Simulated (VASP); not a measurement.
Wanted: the native input for a VASP 6.6.1 run.

```
Task                   : single point
Functional             : r2SCAN
Potentials or basis    : VASP PAW PBE potentials, release 64 (Os)
Cutoff                 : 520 eV
k mesh                 : 16 × 16 × 16
Occupations            : fermi-dirac, width 0.1 eV
Spin                   : no spin polarisation
Dipole correction      : no
Further INCAR settings : ALGO = Normal; EDIFF = 1e-06; NBANDS = 10
```

Os:

```
Os
1.0
    -1.49360    1.49360    1.49360
     1.49360   -1.49360    1.49360
     1.49360    1.49360   -1.49360
Os
1
Direct
  0.00000 0.00000 0.00000
```

This isn't the form of Os at room conditions, which is hcp.

These files were run (other wordings do the same):

POSCAR

```
Os
1.0
   -1.4935975111      1.4935975111      1.4935975111
    1.4935975111     -1.4935975111      1.4935975111
    1.4935975111      1.4935975111     -1.4935975111
Os
1
Direct
    0.0000000000      0.0000000000      0.0000000000
```

INCAR.step1

```
PREC = Accurate
ENCUT = 520
ISMEAR = -1
SIGMA = 0.1
LREAL = F
LASPH = T
NELM = 100
NBANDS = 10
GGA = PE
ALGO = Normal
EDIFF = 1E-4
LWAVE = T
LCHARG = F
```

INCAR.step2

```
PREC = Accurate
ENCUT = 520
EDIFF = 1E-6
ISMEAR = -1
SIGMA = 0.1
LREAL = F
LASPH = T
NELM = 100
ALGO = Normal
ISIF = 2
LWAVE = F
LCHARG = F
METAGGA = R2SCAN
LMIXTAU = T
NBANDS = 10
ISTART = 1
```

KPOINTS

```
Automatic mesh
0
Gamma
  16 16 16
```

Potentials or basis: VASP PAW PBE potentials, release 64 (Os).

Run with:

```sh
$ cat potpaw_PBE.64/Os/POTCAR > POTCAR
$ cp INCAR.step1 INCAR
$ mpirun -np 1 vasp_std > vasp.out
$ cp INCAR.step2 INCAR
$ mpirun -np 1 vasp_std > vasp.out
```

Results of the run:

```
Pressure               : 41.3 GPa
Band gap on the k mesh : zero (bands 4 and 5 overlap by 5.22 eV)
```

Caveat: the cell stands under pressure; the PAW data sets were made with another functional, which shifts forces and pressure a little; spin-orbit coupling is left out, which moves the levels of the heavy elements.

It took 47 s on 1 thread of Intel Xeon 8481C, on a shared host, peak memory 0.14 GiB.
